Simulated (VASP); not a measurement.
A run of VASP 6.6.1 is set up as follows.

File INCAR:

```
  PREC = Accurate
  ENCUT = 500
  EDIFF = 1E-6
  ISMEAR = 1
  SIGMA = 0.0505
  LREAL = F
  LASPH = T
  NELM = 120
  ALGO = Normal
  ISIF = 2
  LWAVE = F
  LCHARG = F
  GGA = PE
  NBANDS = 54
  GGA_COMPAT = F
```

The input KPOINTS:

```
Automatic mesh
0
Gamma
  4 4 4
```

POSCAR

```
Rb2CdInCl6
1.0
    0.0000000000      5.2567920000      5.2567920000
    5.2567920000      0.0000000000      5.2567920000
    5.2567920000      5.2567920000      0.0000000000
In Rb Cl Cd
1 2 6 1
Direct
    0.5000000000      0.5000000000      0.5000000000
    0.2500000000      0.2500000000      0.2500000000
    0.7500000000      0.7500000000      0.7500000000
    0.7385900000      0.2614100000      0.2614100000
    0.2614100000      0.7385900000      0.2614100000
    0.2614100000      0.7385900000      0.7385900000
    0.7385900000      0.2614100000      0.7385900000
    0.2614100000      0.2614100000      0.7385900000
    0.7385900000      0.7385900000      0.2614100000
    0.0000000000      0.0000000000      0.0000000000
```

Potentials or basis: VASP PAW PBE potentials, release 64 (In_d, Rb_sv, Cl, Cd).

Command:

```bash
$ cat potpaw_PBE.64/In_d/POTCAR potpaw_PBE.64/Rb_sv/POTCAR potpaw_PBE.64/Cl/POTCAR potpaw_PBE.64/Cd/POTCAR > POTCAR
$ mpirun -np 1 vasp_std > vasp.out
```

Q: Estimate the band gap on the k mesh.

A: Zero (an odd number of electrons rules out a gap without spin polarisation).

Q: Predict the largest force.

A: 0.701 eV/Å.

Forces on the atoms (eV/Å):
```
In   0.000  0.000  0.000
Rb   0.000  0.000  0.000
Rb   0.000  0.000  0.000
Cl  -0.701  0.000  0.000
Cl   0.000 -0.701  0.000
Cl   0.701  0.000  0.000
Cl   0.000  0.701  0.000
Cl   0.000  0.000 -0.701
Cl   0.000  0.000  0.701
Cd   0.000  0.000  0.000
```

Caveat: spin-orbit coupling is left out, which moves the levels of the heavy elements; an odd number of electrons without spin polarisation forces a metal; a magnetic or distorted state may lie lower.

The PBE single point behind this (10 atoms in its input) needed 3.1 min of wall time on one MPI rank of Intel Xeon 8481C. The host was shared, so the time is rough.
